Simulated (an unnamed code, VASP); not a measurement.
**SiSe3: VASP beside the unnamed code**

INCAR

```
SYSTEM = SiSe3
  PREC = Accurate
  ENCUT = 520
  EDIFF = 1E-7
  ISMEAR = 0
  SIGMA = 0.1
  LREAL = .FALSE.
  LASPH = .TRUE.
  NELM = 60
  ALGO = Normal
  ISIF = 2
  LWAVE = .FALSE.
  LCHARG = .FALSE.
  GGA = PE
  NBANDS = 45
```

Contents of KPOINTS:

```
Automatic mesh
0
G
  3 3 4
  0 0 0
```

File POSCAR:

```
SiSe3
1.0
    9.5176156400      0.0000000000      0.0000000000
   -4.7588078200      8.2424969200      0.0000000000
    0.0000000000      0.0000000000      4.8846043600
Si Se
3 9
Direct
    0.5000000000      0.0000000000      0.0000000000
    0.5000000000      0.5000000000      0.0000000000
    0.0000000000      0.5000000000      0.0000000000
    0.5000000000      0.0000000000      0.5000000000
    0.5000000000      0.7500000000      0.0000000000
    0.5000000000      0.2500000000      0.0000000000
    0.2500000000      0.7500000000      0.0000000000
    0.7500000000      0.2500000000      0.0000000000
    0.5000000000      0.5000000000      0.5000000000
    0.2500000000      0.5000000000      0.0000000000
    0.7500000000      0.5000000000      0.0000000000
    0.0000000000      0.5000000000      0.5000000000
```

Input for the unnamed code:

```yaml
crystal:
  lattice:
    - [9.51761564, 0.0, 0.0]
    - [-4.75880782, 8.24249692, 0.0]
    - [0.0, 0.0, 4.88460436]
  atoms:
    - { symbol: Si, position: [0.5, 0.0, 0.0] }
    - { symbol: Si, position: [0.5, 0.5, 0.0] }
    - { symbol: Si, position: [0.0, 0.5, 0.0] }
    - { symbol: Se, position: [0.5, 0.0, 0.5] }
    - { symbol: Se, position: [0.5, 0.75, 0.0] }
    - { symbol: Se, position: [0.5, 0.25, 0.0] }
    - { symbol: Se, position: [0.25, 0.75, 0.0] }
    - { symbol: Se, position: [0.75, 0.25, 0.0] }
    - { symbol: Se, position: [0.5, 0.5, 0.5] }
    - { symbol: Se, position: [0.25, 0.5, 0.0] }
    - { symbol: Se, position: [0.75, 0.5, 0.0] }
    - { symbol: Se, position: [0.0, 0.5, 0.5] }
basis:
  ecutwfc: 420
kpoints:
  mp_grid: { grid: [3, 3, 4] }
hamiltonian:
  xc: pbe
scf:
  occupations: { method: gaussian, width: 0.1 }
  lower_state_search: "off"
output:
  forces: true
  stress: true
  eigenvalues: true
```

Alike in both runs: task single point; functional PBE; k mesh 3 × 3 × 4; occupations gaussian, width 0.1 eV; no spin polarisation.

|  | VASP | unnamed code |
| --- | --- | --- |
| version | VASP 6.6.1 | unnamed code |
| potentials or method | VASP PAW PBE potentials, release 64 (Si, Se) | scalar-relativistic, plane waves, PAW |
| plane-wave cutoff (eV) | 520 | 420 |
| valence electrons in the cell | 66 | 156 |

```csv
,VASP,unnamed code,unnamed code less VASP
gap on the k mesh at the Fermi level (eV),none,none,-
pressure (GPa),10.8,10.7,-0.13
"traceless stress, the component that is largest in VASP (GPa)",-9.19,-9.11,+0.086
rms of the force components (eV/Å),1.588,1.562,-0.0261
```

Atom by atom the forces differ by 0.026 eV/Å (rms over components). A gap of «none» marks a metal or a gap that the smearing closes. VASP's potentials hold 66 valence electrons a cell and the unnamed code's 156, so a difference there can come from the potentials and not from the codes.

Cost of the runs:

- unnamed code: 26 s of wall time on 1 thread of an Arm Neoverse V1, started by `dft run input.yaml --threads 1 --pin off --max-ram 2560MiB --backend cpu --events-out ev --progress --plain --runs-dir out`.

Each run was timed once on a shared host, so it is rough. A time includes anything else that the run computed. The unnamed code was a development build.
